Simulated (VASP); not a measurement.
# Pb (Fm-3m) in VASP: density of states with PBE

Aim: the density of states of Pb with PBE.

Everything below comes from runs of VASP 6.6.1. Logs are shortened: lines on timing, memory, paths and dates and some standing lists are left out, and cuts for length are marked.

## 1. The cell of the first run

The structure is cubic, space group Fm-3m (No. 225). The conventional cell has a = 5.041 Å, b = 5.041 Å, c = 5.041 Å, α = 90.00°, β = 90.00°, γ = 90.00°. Pb (site symmetry m-3m) has 12 Pb at 3.56 Å within 4.7 Å.

## 2. Density of states, PBE

POSCAR reads:

```
Pb
1.0
    0.0000000000      2.5204769711      2.5204769711
    2.5204769711      0.0000000000      2.5204769711
    2.5204769711      2.5204769711      0.0000000000
Pb
1
Direct
    0.0000000000      0.0000000000      0.0000000000
```

INCAR.step1 reads:

```
PREC = Accurate
ENCUT = 520
EDIFF = 1E-6
ISMEAR = -1
SIGMA = 0.05
LREAL = F
LASPH = T
NELM = 60
ALGO = Normal
ISIF = 2
LWAVE = F
LCHARG = T
GGA = PE
NBANDS = 13
```

KPOINTS.step1 reads:

```
Automatic mesh
0
Gamma
  13 13 13
```

INCAR.step2 reads:

```
PREC = Accurate
ENCUT = 520
EDIFF = 1E-6
ISMEAR = -5
SIGMA = 0.05
LREAL = F
LASPH = T
NELM = 60
ALGO = Normal
ISIF = 2
LWAVE = F
LCHARG = F
GGA = PE
LORBIT = 10
NBANDS = 13
NEDOS = 1001
ICHARG = 11
```

KPOINTS.step2 reads:

```
Automatic mesh
0
Gamma
  20 20 20
```

Potentials or basis: VASP PAW PBE potentials, release 64 (Pb_d).

Launch:

```
$ cat potpaw_PBE.64/Pb_d/POTCAR > POTCAR
$ cp INCAR.step1 INCAR
$ cp KPOINTS.step1 KPOINTS
$ mpirun -np 1 vasp_std > vasp.out
$ cp INCAR.step2 INCAR
$ cp KPOINTS.step2 KPOINTS
$ mpirun -np 1 vasp_std > vasp.out
```

OUTCAR:

```text
PREC = Accurate
   ENCUT = 520
   EDIFF = 1E-6
   ISMEAR = -5
   LREAL = F
   LASPH = T
   NELM = 60
   ISIF = 2
   GGA = PE
   LORBIT = 10
   ICHARG = 11

 ion  position               nearest neighbor table
   1  0.000  0.000  0.000-

  LATTYP: Found a face centered cubic cell.
 ALAT       =     5.0409539422

  Lattice vectors:

 A1 = (   0.0000000000,   2.5204769711,   2.5204769711)
 A2 = (   2.5204769711,   0.0000000000,   2.5204769711)
 A3 = (   2.5204769711,   2.5204769711,   0.0000000000)

Analysis of symmetry for initial positions (statically):
=====================================================================
 Subroutine PRICEL returns:
 Original cell was already a primitive cell.

 Routine SETGRP: Setting up the symmetry group for a
 face centered cubic supercell.

 Subroutine GETGRP returns: Found 48 space group operations
 (whereof 48 operations were pure point group operations)
 out of a pool of 48 trial point group operations.

The static configuration has the point symmetry O_h .

Analysis of symmetry for dynamics (positions and initial velocities):
=====================================================================
 Subroutine PRICEL returns:
 Original cell was already a primitive cell.

 Routine SETGRP: Setting up the symmetry group for a
 face centered cubic supercell.

 Subroutine GETGRP returns: Found 48 space group operations
 (whereof 48 operations were pure point group operations)
 out of a pool of 48 trial point group operations.

The dynamic configuration has the point symmetry O_h .

 Subroutine INISYM returns: Found 48 space group operations
 (whereof 48 operations are pure point group operations),
 and found     1 'primitive' translations

----------------------------------------------------------------------------------------

                                     Primitive cell

  volume of cell :      32.0242

  direct lattice vectors                    reciprocal lattice vectors
     0.000000000  2.520476971  2.520476971    -0.198375151  0.198375151  0.198375151
     2.520476971  0.000000000  2.520476971     0.198375151 -0.198375151  0.198375151
     2.520476971  2.520476971  0.000000000     0.198375151  0.198375151 -0.198375151

  length of vectors
     3.564492716  3.564492716  3.564492716     0.343595841  0.343595841  0.343595841

  position of ions in fractional coordinates (direct lattice)
     0.000000000  0.000000000  0.000000000

  ion indices of the primitive-cell ions
   primitive index   ion index
                 1           1

----------------------------------------------------------------------------------------

 KPOINTS: Automatic mesh

Automatic generation of k-mesh.
 Grid dimensions read from file:
 generate k-points for:   20   20   20

 Generating k-lattice:

  Cartesian coordinates                     Fractional coordinates (reciprocal lattice)
    -0.009918758  0.009918758  0.009918758     0.050000000  0.000000000  0.000000000
     0.009918758 -0.009918758  0.009918758     0.000000000  0.050000000  0.000000000
     0.009918758  0.009918758 -0.009918758     0.000000000  0.000000000  0.050000000

  Length of vectors
     0.017179792  0.017179792  0.017179792

  Shift w.r.t. Gamma in fractional coordinates (k-lattice)
     0.000000000  0.000000000  0.000000000

 TETIRR: Found   1093 inequivalent tetrahedra from    48000

 Subroutine IBZKPT returns following result:
 ===========================================

 Found    256 irreducible k-points:

 Following reciprocal coordinates:
            Coordinates               Weight
  0.000000  0.000000  0.000000      1.000000
  0.050000  0.000000  0.000000      8.000000
  0.100000  0.000000  0.000000      8.000000
  0.150000  0.000000  0.000000      8.000000
  0.200000  0.000000  0.000000      8.000000
  0.250000  0.000000  0.000000      8.000000
[... 16 lines left out ...]
 -0.400000  0.050000  0.000000     24.000000
 -0.350000  0.050000  0.000000     24.000000
 [... further k-points ...]
   k-points           NKPTS =    256   k-points in BZ     NKDIM =    256   number of bands    NBANDS=     13
   number of dos      NEDOS =   1001   number of ions     NIONS =      1
   total plane-waves  NPLWV =  21952
   dimension x,y,z NGX =    28 NGY =   28 NGZ =   28
   dimension x,y,z NGXF=    56 NGYF=   56 NGZF=   56
   ions per type =               1
   NGX,Y,Z   is equivalent  to a cutoff of  13.06, 13.06, 13.06 a.u.
   NGXF,Y,Z  is equivalent  to a cutoff of  26.12, 26.12, 26.12 a.u.
 SYSTEM =  unknown system
   PREC   = accura    normal or accurate (medium, high low for compatibility)
   ISTART =      0    job   : 0-new  1-cont  2-samecut
   ICHARG =     11    charge: 1-file 2-atom 10-const
   ISPIN  =      1    spin polarized calculation?
   LNONCOLLINEAR =      F non collinear calculations
   LSORBIT =      F    spin-orbit coupling
   LASPH  =      T    aspherical Exc in radial PAW
   ENCUT  =  520.0 eV  38.22 Ry    6.18 a.u.   6.63  6.63  6.63*2*pi/ulx,y,z
   NELM   =     60;   NELMIN=  2; NELMDL=  0     # of ELM steps
   EDIFF  = 0.1E-05   stopping-criterion for ELM
   LREAL  =      F    real-space projection
   EDIFFG = 0.1E-04   stopping-criterion for IOM
   NSW    =      0    number of steps for IOM
   IBRION =     -1    ionic relax: 0-MD 1-quasi-New 2-CG
   NFREE  =      0    steps in history (QN), initial steepest desc. (CG)
   ISIF   =      2    stress and relaxation
   ISYM   =      2    0-nonsym 1-usesym 2-fastsym
   POTIM  = 0.5000    time-step for ionic-motion
   TEBEG  =    0.0;   TEEND  =   0.0 temperature during run
   PSTRESS=    0.0 pullay stress
   NELECT =      14.0000    total number of electrons
   NUPDOWN=      -1.0000    fix difference up-down
   EMIN   =  10.00;   EMAX   =-10.00  energy-range for DOS
   EFERMI =   0.00;   METHOD = LEGACY
   ISMEAR =    -5;   SIGMA  =   0.05  broadening in eV -4-tet -1-fermi 0-gaus
   EFERMI_NEDOS =   21; number of points for ismear=-14 and -15
   IALGO  =     38    algorithm
   IMIX   =      4    mixing-type and parameters
     AMIX     =   0.40;   BMIX     =  1.00
     AMIX_MAG =   1.60;   BMIX_MAG =  1.00
  volume/ion in A,a.u.               =      32.02       216.11
  Fermi-wavevector in a.u.,A,eV,Ry     =   1.242486  2.347958 21.004280  1.543771
  Thomas-Fermi vector in A             =   2.376838
   LORBIT       =     10    0 simple, 1 ext, 2 COOP (PROOUT), +10 PAW based schemes
   GGA     = PE    functional components
   LHFCALC =     F    Hartree Fock is set to
   AEXX    =    0.0000 exact exchange contribution
   IVDW    =     0    specifies the selected vdW correction
   LEPSILON=     F    determine dielectric tensor
   LRPA    =     F    only Hartree local field effects (RPA)
 non-spin polarized calculation
 Fermi weights with tetrahedron method with Bloechl corrections
  energy-cutoff  :      520.00
  volume of cell :       32.02
 maximum number of plane-waves:       889

 number of electron      14.0000003 magnetization

 Free energy of the ion-electron system (eV)
  ---------------------------------------------------
  ext. energy  EPLUGINS =         0.00000000
  ---------------------------------------------------
  free energy    TOTEN  =        -3.56468167 eV

  energy without entropy =       -3.56468167  energy(sigma->0) =       -3.56468167

 E-fermi :   6.7220     XC(G=0):  -9.9253

 val. band max:        6.8184665272   @ k =  -0.2000   0.2000   0.0000
 cond. band min:       6.7252821640   @ k =  -0.3500   0.2500   0.0000
 fundamental gap:     -0.0931843632
 Fermi energy:         6.7220136344

 k-point     1 :       0.0000    0.0000    0.0000
  band No.  band energies     occupation
      1     -10.3509      2.00000
      2     -10.3509      2.00000
      3     -10.3509      2.00000
      4     -10.2327      2.00000
      5     -10.2327      2.00000
      6      -4.7101      2.00000
      7      13.6791      0.00000
      8      13.6791      0.00000
      9      13.6791      0.00000
     10      16.4091      0.00000
     11      17.3359      0.00000
     12      18.7771      0.00000
     13      18.7771      0.00000

 k-point     2 :       0.0500    0.0000    0.0000
  band No.  band energies     occupation
      1     -10.3509      2.00000
      2     -10.3478      2.00000
      3     -10.3478      2.00000
      4     -10.2330      2.00000
      5     -10.2330      2.00000
      6      -4.6647      2.00000
      7      13.0622      0.00000
      8      13.6210      0.00000
      9      13.6210      0.00000
     10      16.2439      0.00000
     11      17.6722      0.00000
     12      18.8809      0.00000
     13      18.8809      0.00000

 k-point     3 :       0.1000    0.0000    0.0000
  band No.  band energies     occupation
      1     -10.3509      2.00000
      2     -10.3393      2.00000
      3     -10.3393      2.00000
      4     -10.2329      2.00000
      5     -10.2329      2.00000
      6      -4.5285      2.00000
      7      11.7538      0.00000
      8      13.4610      0.00000
      9      13.4610      0.00000
     10      15.9777      0.00000
     11      18.2790      0.00000
     12      19.1663      0.00000
     13      19.1663      0.00000
[... 305 lines left out ...]
 k-point    23 :      -0.4000    0.0500    0.0000
  band No.  band energies     occupation
      1     -10.3630      2.00000
      2     -10.3374      2.00000
      3     -10.3334      2.00000
      4     -10.1375      2.00000
      5     -10.1278      2.00000
      6      -1.8368      2.00000
      7       3.5368      2.00000
      8      11.4279      0.00000
      9      12.1420      0.00000
     10      15.6502      0.00000
     11      16.1281      0.00000
     12      17.6857      0.00000
     13      18.4397      0.00000

 k-point    24 :      -0.3500    0.0500    0.0000
  band No.  band energies     occupation
      1     -10.3605      2.00000
      2     -10.3317      2.00000
      3     -10.3287      2.00000
      4     -10.1586      2.00000
      5     -10.1415      2.00000
      6      -2.3611      2.00000
      7       4.4827      2.00000
      8      11.4761      0.00000
      9      12.3906      0.00000
     10      15.6567      0.00000
     11      16.4057      0.00000
     12      17.7771      0.00000
     13      18.7477      0.00000

 [... further k-points ...]
[... 5 lines left out ...]
  --------------------------------------------------------------------------------------
  -------------------------------------------------------------------------------------
  Total       -0.0069496     -0.0069496     -0.0069496      0.0000000      0.0000000     -0.0000000
  in kB       -0.3476891     -0.3476891     -0.3476891      0.0000000      0.0000000     -0.0000000
  external PRESSURE =      -0.3476891 kB  Pullay stress =       0.0000000 kB

 VOLUME and BASIS-vectors are now :
 -----------------------------------------------------------------------------
  energy-cutoff  :      520.00
  volume of cell :       32.02
      direct lattice vectors                 reciprocal lattice vectors
     0.000000000  2.520476971  2.520476971    -0.198375151  0.198375151  0.198375151
     2.520476971  0.000000000  2.520476971     0.198375151 -0.198375151  0.198375151
     2.520476971  2.520476971  0.000000000     0.198375151  0.198375151 -0.198375151

 POSITION                                       TOTAL-FORCE (eV/Angst)
 -----------------------------------------------------------------------------------
      0.00000      0.00000      0.00000         0.000000     -0.000000     -0.000000
 -----------------------------------------------------------------------------------
    total drift:                               -0.000000     -0.000000     -0.000000

  FREE ENERGIE OF THE ION-ELECTRON SYSTEM (eV)
  ---------------------------------------------------
  free  energy   TOTEN  =        -3.5646816658 eV

  energy  without entropy=       -3.5646816658  energy(sigma->0) =       -3.56468167

 total charge

# of ion       s       p       d       tot
------------------------------------------
    1        1.404   0.721   9.807  11.932
```

Wall time 93 s (1 thread of Intel Xeon 8259CL, shared host); peak memory 0.22 GiB.

Results:

```yaml
Valence_electrons_inside_the_program's_atomic_spheres: Pb 11.93
```

Caveat: spin-orbit coupling is left out, which moves the levels of the heavy elements; tetrahedron occupations give inexact forces and stress in metals.
